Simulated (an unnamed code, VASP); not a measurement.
Hf4Te in VASP and in the unnamed code

Contents of INCAR:

```
PREC = Accurate
ENCUT = 520
EDIFF = 1E-6
ISMEAR = 0
SIGMA = 0.1
LREAL = False
LASPH = True
NELM = 100
ALGO = Fast
ISIF = 2
LWAVE = False
LCHARG = False
GGA = PE
NBANDS = 31
```

File KPOINTS:

```
regular mesh
0
Gamma
  6 6 2
```

Contents of POSCAR:

```
Hf4Te
1.0
    4.2313919200      0.0000000000      0.0000000000
   -2.1156959600      3.6644929000      0.0000000000
    0.0000000000      0.0000000000      7.5642341100
Hf Te
4 1
Direct
    0.3333333300      0.6666666700      0.5000000000
    0.6666666700      0.3333333300      0.5000000000
    0.0000000000      0.0000000000      0.6743328500
    0.0000000000      0.0000000000      0.3256671500
    0.0000000000      0.0000000000      0.0000000000
```

Input for the unnamed code:

```yaml
crystal:
  lattice:
    - [4.23139192, 0.0, 0.0]
    - [-2.11569596, 3.6644929, 0.0]
    - [0.0, 0.0, 7.56423411]
  atoms:
    - { symbol: Hf, position: [0.33333333, 0.66666667, 0.5] }
    - { symbol: Hf, position: [0.66666667, 0.33333333, 0.5] }
    - { symbol: Hf, position: [0.0, 0.0, 0.67433285] }
    - { symbol: Hf, position: [0.0, 0.0, 0.32566715] }
    - { symbol: Te, position: [0.0, 0.0, 0.0] }
basis:
  ecutwfc: 420
kpoints:
  mp_grid: { grid: [6, 6, 2] }
hamiltonian:
  xc: pbe
scf:
  occupations: { method: gaussian, width: 0.1 }
  lower_state_search: "off"
output:
  forces: true
  stress: true
  eigenvalues: true
```

Alike in both runs: task single point; functional PBE; k mesh 6 × 6 × 2; occupations gaussian, width 0.1 eV; no spin polarisation.

```csv
,VASP,unnamed code
version,VASP 6.6.1,unnamed code
potentials or method,"VASP PAW PBE potentials, release 64 (Hf_pv, Te)","scalar-relativistic, plane waves, PAW"
plane-wave cutoff (eV),520,420
valence electrons in the cell,46,120
```

|  | VASP | unnamed code | unnamed code less VASP |
| --- | --- | --- | --- |
| gap on the k mesh at the Fermi level (eV) | none | none | - |
| rms of the force components (eV/Å) | 1.052 | 1.093 | +0.0405 |

Atom by atom the forces differ by 0.041 eV/Å (rms over components). A gap of «none» marks a metal or a gap that the smearing closes. With one functional, cell and mesh, what is left measures potentials, basis and numerics. VASP's potentials hold 46 valence electrons a cell and the unnamed code's 120, so a difference there can come from the potentials and not from the codes.

The k mesh is coarse, so the values compare programs but aren't converged. Spin-orbit coupling is off throughout.

How long it took:

|  | VASP | unnamed code |
| --- | --- | --- |
| wall time | not given | 9 s |
| run on | 1 core | 1 thread |
| processor | Intel Xeon Platinum 8488C (Sapphire Rapids) | Arm Neoverse V2 |
| launch command | `mpirun -np 1 vasp_std > vasp.out` | `dft run input.yaml --threads 1 --pin off --max-ram 2560MiB --backend cpu --events-out ev --progress --plain --runs-dir out` |

Each run was timed once on a host shared with other jobs, which can slow it. A time includes anything else that the run computed. The unnamed code was a development build. These times show the scale of the cost.
